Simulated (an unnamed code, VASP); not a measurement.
**CuO: VASP beside the unnamed code**

```
CELL_PARAMETERS angstrom
2.34185 -1.71130 0.00000
2.34185 1.71130 0.00000
-0.85003 0.00000 5.05787
ATOMIC_POSITIONS crystal
Cu 0.50000 0.00000 0.50000
Cu 0.00000 0.50000 0.00000
O 0.41840 0.58160 0.75000
O 0.58160 0.41840 0.25000
```

Alike in both runs: functional HSE06; k mesh 6 × 6 × 4; occupations fermi-dirac, width 0.05 eV; no spin polarisation.

|  | VASP | unnamed code |
| --- | --- | --- |
| version | VASP 6.6.1 | unnamed code |
| potentials or method | VASP PAW PBE potentials, release 64 (Cu, O) | unnamed-code PAW |
| plane-wave cutoff (eV) | 520 | 420 |
| valence electrons in the cell | 34 | 50 |
| task | single point | band structure |

|  | VASP | unnamed code | unnamed code less VASP |
| --- | --- | --- | --- |
| gap on the k mesh at the Fermi level (eV) | none | none | - |
| pressure (GPa) | 0.7 | 0.1 | -0.64 |
| traceless stress, the component that is largest in VASP (GPa) | -1.68 | -1.94 | -0.266 |
| rms of the force components (eV/Å) | 0.107 | 0.123 | +0.0161 |

Atom by atom the forces differ by 0.016 eV/Å (rms over components). A gap of «none» marks a metal or a gap that the smearing closes. With one functional, cell and mesh, what is left measures potentials, basis and numerics. VASP's potentials hold 34 valence electrons a cell and the unnamed code's 50, so a difference there can come from the potentials and not from the codes.

The k mesh is coarse, so the values compare programs but aren't converged.

Cost of the runs:

|  | VASP | unnamed code |
| --- | --- | --- |
| wall time | not given | 98 s |
| run on | 4 cores (one MPI rank each) | 2 threads |
| processor | Intel Xeon 6975P-C (Granite Rapids) | AMD EPYC 7R13 (Zen 3) |
| GPUs | none | 1 NVIDIA H100 GPU |
| launch command | `mpirun -np 4 vasp_std > vasp.out` | not recorded |

Each time is that of a single run on a shared host, so it is rough. A time includes anything else that the run computed. The unnamed code was a development build. These times show the scale of the cost.
